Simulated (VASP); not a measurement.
# YSi11O23 (a cell with a defect) in VASP: notebook, part 2 of 2

VASP 6.6.1. Earlier steps stand in the parts before.

## (3) Single point, r2SCAN

File POSCAR:

```
YSi11O23
1.0
   -2.5104095100      4.3481568300      5.5092742100
    5.0208190300      0.0000000000      5.5092742100
    5.0208190300      8.6963136500      0.0000000000
Si O Y
11 23 1
Direct
    0.4040192800      0.9045665000      0.0633047800
    0.9126939000      0.4346889900      0.2671126100
    0.0050127700      0.0024407000      0.2667866400
    0.4947567300      0.5109605800      0.0062131400
    0.0840834000      0.5740723400      0.4443576000
    0.5984813800      0.0758045600      0.2082971200
    0.3950840300      0.9477617400      0.5417323100
    0.9028503300      0.4556180900      0.7632449300
   -0.0042489600      0.0155141400      0.7644425000
    0.1034839200      0.5857659000      0.9328443700
    0.6360298800     -0.1186887300      0.7578226500
    0.0614377500      0.5069094200      0.3144676900
    0.5557220300      0.9480124900      0.1241662900
    0.0734370200      0.8093904800      0.3912265500
    0.5881303800      0.3008950900      0.0985813500
    0.1820405800      0.0209581800      0.1158581800
    0.6892746800      0.5197200900      0.3409030600
    0.2726439300      0.4423299100      0.5000380900
    0.8192723800      0.9858757400      0.2252745900
    0.4236864200      0.6685658600      0.1005479000
    0.9575207500      0.1943973000      0.3248375700
    0.4434262700      0.0677570800      0.3687937300
    0.9629494400      0.5006276800      0.0874512700
    0.0650211900      0.5058476100      0.8112723700
    0.5613619000      0.9727639800      0.6102620800
    0.0604499200      0.8254066000      0.8934113000
    0.1767036300      0.0589414400      0.6241039500
    0.6770704800      0.6093674500      0.8438709600
    0.3376194400      0.4998858900      0.9312355000
    0.8326197400      0.9555886200      0.7197383100
    0.4122426700      0.7184023200      0.5845840400
    0.8936678500      0.2245621100      0.8168935100
    0.4672886600     -0.0277811400      0.8831495800
    0.8918864800      0.5445803700      0.5941454600
    0.5166004000      0.4429297400      0.5482354100
```

File INCAR.step1:

```
SYSTEM = YSi11O23
ALGO = Normal
EDIFF = 1E-5
ENCUT = 580
GGA = PE
GGA_COMPAT = .FALSE.
ISMEAR = -1
LASPH = .TRUE.
LCHARG = .FALSE.
LREAL = Auto
LWAVE = .TRUE.
NBANDS = 120
NELECT = 192.0
NELM = 120
PREC = Accurate
SIGMA = 0.01
```

File INCAR.step2:

```
SYSTEM = YSi11O23
ALGO = Normal
EDIFF = 1E-6
ENCUT = 580
GGA_COMPAT = .FALSE.
ISIF = 2
ISMEAR = -1
ISTART = 1
LASPH = .TRUE.
LCHARG = .FALSE.
LMIXTAU = .TRUE.
LREAL = Auto
LWAVE = .FALSE.
METAGGA = R2SCAN
NBANDS = 120
NELECT = 192.0
NELM = 120
PREC = Accurate
SIGMA = 0.01
```

File KPOINTS:

```
Automatic mesh
0
Gamma
  1 1 1
  0.25 0.25 0.25
```

Potentials or basis: VASP PAW PBE potentials, release 64 (Si, O, Y_sv).

On the command line:

```
> cat potpaw_PBE.64/Si/POTCAR potpaw_PBE.64/O/POTCAR potpaw_PBE.64/Y_sv/POTCAR > POTCAR
> cp INCAR.step1 INCAR
> mpirun -np 1 vasp_std > vasp.out
> cp INCAR.step2 INCAR
> mpirun -np 1 vasp_std > vasp.out
```

Wall time 8.4 min (1 thread of Intel Xeon 8259CL, shared host); peak memory 0.71 GiB.

It converged, with:

| Quantity | Value |
| --- | --- |
| Free energy | -361.1729 eV |
| Largest force | 0.465 eV/Å |

Forces on the atoms (eV/Å):
```
Si   0.012 -0.011  0.022
Si   0.022 -0.027  0.000
Si   0.001  0.002  0.007
Si   0.013  0.105 -0.088
Si  -0.064  0.036  0.043
Si  -0.076 -0.011  0.019
Si   0.068 -0.016  0.057
Si  -0.012 -0.003 -0.006
Si  -0.001 -0.037  0.011
Si  -0.045  0.014 -0.011
Si   0.121 -0.118  0.160
O    0.208  0.026 -0.187
O    0.226 -0.130 -0.066
O   -0.133 -0.251 -0.146
O    0.070 -0.109 -0.114
O   -0.088  0.330 -0.125
O   -0.381  0.103  0.245
O    0.274 -0.356 -0.119
O    0.226  0.065  0.119
O   -0.129 -0.323  0.212
O   -0.103 -0.293  0.066
O   -0.237  0.149 -0.002
O   -0.023  0.154  0.169
O    0.241 -0.044 -0.147
O    0.002  0.103 -0.313
O   -0.204 -0.244 -0.103
O   -0.129  0.211 -0.199
O    0.016  0.016  0.037
O    0.299  0.112  0.066
O    0.104  0.198 -0.139
O    0.305 -0.101  0.321
O   -0.127 -0.137  0.214
O   -0.291  0.271 -0.106
O   -0.153  0.272  0.161
Y   -0.012  0.045 -0.057
```

Levels at points of the mesh, in eV from the Fermi level:
| k point | band 94 | band 95 | band 96 | band 97 | band 98 | band 99 |
| --- | --- | --- | --- | --- | --- | --- |
| (0.25, 0.25, 0.25) | -0.70 | -0.59 | -0.39 | 4.44 | 5.62 | 6.27 |

Caveat: the k points lie up to 0.92 Å⁻¹ apart, too coarse for converged energies, forces and pressures; the cell carries a net charge on a neutralising background, which shifts energy and pressure; the cell is charged against a uniform background, so pressure and absolute levels hang on convention; the PAW data sets were made with another functional, which shifts forces and pressure a little.

## (4) Single point, r2SCAN

File POSCAR:

```
YSi11O23
1.0
   -2.5104095100      4.3481568300      5.5092742100
    5.0208190300      0.0000000000      5.5092742100
    5.0208190300      8.6963136500      0.0000000000
Si O Y
11 23 1
Direct
    0.4135971100      0.9182804500      0.0379902100
    0.9812444200      0.3985981500      0.2973758700
    0.0193184300     -0.0370598700      0.2769976900
    0.5018002500      0.5075927500     -0.0233248700
    0.1623550500      0.5194141000      0.4758891200
    0.5993820700      0.0852812500      0.1978265500
    0.3451655900      0.9683768200      0.5147402400
    0.9082092300      0.3982562600      0.7925336400
   -0.0493021600      0.0178130400      0.7458687500
    0.0700207200      0.5813930700      0.9524199700
    0.5277588800      0.0699926500      0.7045223400
    0.1563478200      0.4271221100      0.3503494900
    0.5608292900      0.9678433300      0.1007954500
    0.0883362600      0.7637822400      0.4026104900
    0.5685650600      0.3142820200      0.0996496600
    0.1873524200     -0.0499272700      0.1237675800
    0.7715948500      0.4796181000      0.3962233300
    0.3555165100      0.3921647800      0.5507987700
    0.8093351700      0.9894285000      0.2408293200
    0.5038293200      0.6967235900      0.0199126600
    1.0134353700      0.1636970900      0.3120079500
    0.4248683600      0.0823326600      0.3478802300
    0.9874570000      0.5331910600      0.1271017800
    0.0209627800      0.4338734500      0.8884173800
    0.5043875600      0.9600464900      0.6055503400
   -0.0203024600      0.7992735100      0.8535970100
    0.1242202800      0.0650607900      0.5996477100
    0.6694447500      0.5007951100      0.8182928800
    0.3098709100      0.5385966200      0.9191381800
    0.7445356400      1.0959122900      0.6802523300
    0.3616589600      0.7447268800      0.5385644400
    0.9219606300      0.1638900400      0.8428154300
    0.4042921000      0.0639611000      0.8681311100
    0.9674210300      0.4866235100      0.6167369600
    0.5779986300      0.5062161100      0.5889389000
```

File INCAR.step1:

```
SYSTEM = YSi11O23
PREC = Accurate ; ENCUT = 580
ISMEAR = -1 ; SIGMA = 0.01
LREAL = Auto ; LASPH = .TRUE.
NELM = 120 ; NELECT = 192.0
NBANDS = 120 ; GGA = PE
ALGO = Normal ; EDIFF = 1E-5
LWAVE = .TRUE. ; LCHARG = .FALSE.
GGA_COMPAT = .FALSE.
```

File INCAR.step2:

```
SYSTEM = YSi11O23
PREC = Accurate ; ENCUT = 580
EDIFF = 1E-6 ; ISMEAR = -1
SIGMA = 0.01 ; LREAL = Auto
LASPH = .TRUE. ; NELM = 120
ALGO = Normal ; ISIF = 2
LWAVE = .FALSE. ; LCHARG = .TRUE.
METAGGA = R2SCAN ; LMIXTAU = .TRUE.
LELF = .TRUE. ; LVHAR = .TRUE.
NELECT = 192.0 ; NBANDS = 120
ISTART = 1 ; GGA_COMPAT = .FALSE.
```

KPOINTS is that of step 3.

On the command line:

```
> cat potpaw_PBE.64/Si/POTCAR potpaw_PBE.64/O/POTCAR potpaw_PBE.64/Y_sv/POTCAR > POTCAR
> cp INCAR.step1 INCAR
> mpirun -np 1 vasp_std > vasp.out
> cp INCAR.step2 INCAR
> mpirun -np 1 vasp_std > vasp.out
```

Wall time 7.5 min (1 thread of Intel Xeon 8259CL, shared host); peak memory 0.71 GiB.

It converged, with:

```
Free energy   : -359.0374 eV
Largest force : 0.433 eV/Å
```

Forces on the atoms (eV/Å):
```
Si  -0.010 -0.026 -0.034
Si   0.035  0.001  0.002
Si  -0.031 -0.045  0.050
Si  -0.026  0.017  0.099
Si   0.042 -0.095 -0.115
Si   0.042 -0.027 -0.027
Si  -0.031 -0.048 -0.016
Si  -0.005  0.037 -0.054
Si   0.070  0.005  0.055
Si  -0.051 -0.026 -0.073
Si  -0.146  0.089 -0.067
O    0.286 -0.031 -0.157
O    0.232 -0.100 -0.072
O   -0.117 -0.118 -0.026
O   -0.090 -0.173 -0.088
O   -0.019  0.262  0.082
O   -0.385  0.071  0.186
O    0.112 -0.181 -0.138
O    0.105 -0.016  0.095
O    0.061 -0.239 -0.091
O   -0.021 -0.131  0.030
O   -0.168  0.184 -0.055
O   -0.227  0.065  0.023
O    0.163 -0.221  0.065
O    0.367 -0.035  0.026
O   -0.064  0.013  0.112
O   -0.137  0.217 -0.117
O   -0.026  0.346 -0.049
O    0.165  0.151 -0.039
O    0.109  0.103 -0.208
O    0.277 -0.079  0.283
O   -0.077 -0.389  0.156
O   -0.345  0.068  0.091
O   -0.123  0.255  0.024
Y    0.035  0.097  0.046
```

Levels at points of the mesh, in eV from the Fermi level:
| k point | band 93 | band 94 | band 95 | band 96 | band 97 | band 98 | band 99 | band 100 |
| --- | --- | --- | --- | --- | --- | --- | --- | --- |
| (0.25, 0.25, 0.25) | -0.73 | -0.61 | -0.43 | -0.29 | 3.01 | 5.46 | 6.09 | 6.38 |

Caveat: the k points lie up to 0.92 Å⁻¹ apart, too coarse for converged energies, forces and pressures; the cell carries a net charge on a neutralising background, which shifts energy and pressure; the cell is charged against a uniform background, so pressure and absolute levels hang on convention; the PAW data sets were made with another functional, which shifts forces and pressure a little.
